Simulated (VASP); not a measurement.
Wanted: the native input for a VASP 6.6.1 run.

- Task: relaxation of cell and atoms
- Functional: PBE
- Potentials or basis: VASP PAW PBE potentials, release 64 (K_sv, Ti_sv)
- Cutoff: 600 eV
- k mesh: 6 × 6 × 2
- Occupations: gaussian, width 0.1 eV
- Spin: no spin polarisation
- Dipole correction: no
- Further INCAR settings: ALGO = Normal; EDIFF = 1e-06; IBRION = 2; EDIFFG = -0.04; NSW = 90; ISIF = 3

The structure of KTi lies in POSCAR:

```
KTi
1.0
    3.6604222063      0.0000000000      0.0000000000
    0.0000000000      3.6604222063      0.0000000000
    0.0000000000      0.0000000000     10.9334619445
K Ti
2 2
Direct
    0.0000000000      0.5000000000      0.3040277191
    0.5000000000      0.0000000000      0.6959722809
    0.0000000000      0.0000000000      0.0000000000
    0.5000000000      0.5000000000      0.0000000000
```

One way to write it, as run:

INCAR

```
PREC     = Accurate       # precision mode
ENCUT    = 600            # plane-wave cutoff, eV
EDIFF    = 1E-6           # SCF threshold, eV
ISMEAR   = 0              # smearing method
SIGMA    = 0.1            # smearing width, eV
LREAL    = False          # projectors in reciprocal space
LASPH    = True           # aspherical terms in the spheres
NELM     = 80             # most SCF steps
ALGO     = Normal         # electronic algorithm
ISIF     = 3              # what is computed and relaxed
LWAVE    = False          # write WAVECAR
LCHARG   = False          # write CHGCAR
GGA      = PE             # functional
IBRION   = 2              # ionic algorithm
NSW      = 90             # ionic steps
EDIFFG   = -0.04          # ionic threshold
```

KPOINTS

```
regular mesh
0
Gamma
  6 6 2
```

Potentials or basis: VASP PAW PBE potentials, release 64 (K_sv, Ti_sv).

Launch:

```console
$ cat potpaw_PBE.64/K_sv/POTCAR potpaw_PBE.64/Ti_sv/POTCAR > POTCAR
$ mpirun -np 1 vasp_std > vasp.out
```

It gave:

- Relaxed volume: 36.68 Å³/atom
- Relaxed cell: a = 3.664 Å, b = 3.664 Å, c = 10.928 Å, α = 90.00°, β = 90.00°, γ = 90.00°
- Space group after relaxing (to 0.1 Å): P4/nmm (No. 129)
- Energy gained by relaxing: 0.1 meV/atom
- Ionic steps: 2
- Pressure after relaxing: 0.0 GPa
- Largest force after relaxing: 0.039 eV/Å
- Band gap on the k mesh: zero (bands 21 and 22 overlap by 1.36 eV)

Wall time 2.8 min on 1 thread of Intel Xeon 8259CL, on a shared host, peak memory 0.32 GiB.
